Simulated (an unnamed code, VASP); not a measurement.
Two plane-wave programs on Cd2HgO3

```
Cd Hg O
1.0
     3.40413    0.00000    0.00000
    -1.70206    2.94806    0.00000
     0.00000    0.00000    8.37373
Cd Hg O
2 1 3
Direct
  0.33333 0.66667 0.66299
  0.66667 0.33333 0.33701
  0.00000 0.00000 0.00000
  0.66667 0.33333 0.82178
  0.00000 0.00000 0.50000
  0.33333 0.66667 0.17822
```

Alike in both runs: functional PBE; k mesh 12 × 12 × 6; occupations gaussian, width 0.1 eV; no spin polarisation.

The unnamed code relaxed the structure, and its values are those at the end. VASP's run is a single point on that final structure, the one shown.

```csv
,VASP,unnamed code
version,VASP 6.6.1,unnamed code
potentials or method,"VASP PAW PBE potentials, release 64 (Cd, Hg, O), cutoff 520 eV","scalar-relativistic, plane waves, PAW"
valence electrons in the cell,54,78
```

VASP gave:

- gap on the k mesh at the Fermi level (eV): none
- pressure (GPa): 1.1

Q: Estimate the unnamed code's values.

A: gap on the k mesh at the Fermi level (eV): none; pressure (GPa): 0.0.

A gap of «none» marks a metal or a gap that the smearing closes. The functional is the same, so the differences come from potentials, cutoffs and numerics. VASP's potentials hold 54 valence electrons a cell and the unnamed code's 78, so a difference there can come from the potentials and not from the codes.

Neither program's run includes spin-orbit coupling.

How long it took:

|  | unnamed code | VASP |
| --- | --- | --- |
| wall time | 21 s | not given |
| run on | 1 thread | 1 core |
| processor | Intel Xeon 6975P-C (Granite Rapids) | Intel Xeon Platinum 8375C (Ice Lake) |
| launch command | `dft run input.yaml --threads 1 --pin off --max-ram 2560MiB --backend cpu --events-out ev --progress --plain --runs-dir out` | `mpirun -np 1 vasp_std > vasp.out` |

Each time is that of a single run on a shared host, so it is rough. The unnamed code's time covers its whole relaxation, of 2 steps. The unnamed code was a development build. These times show the scale of the cost.
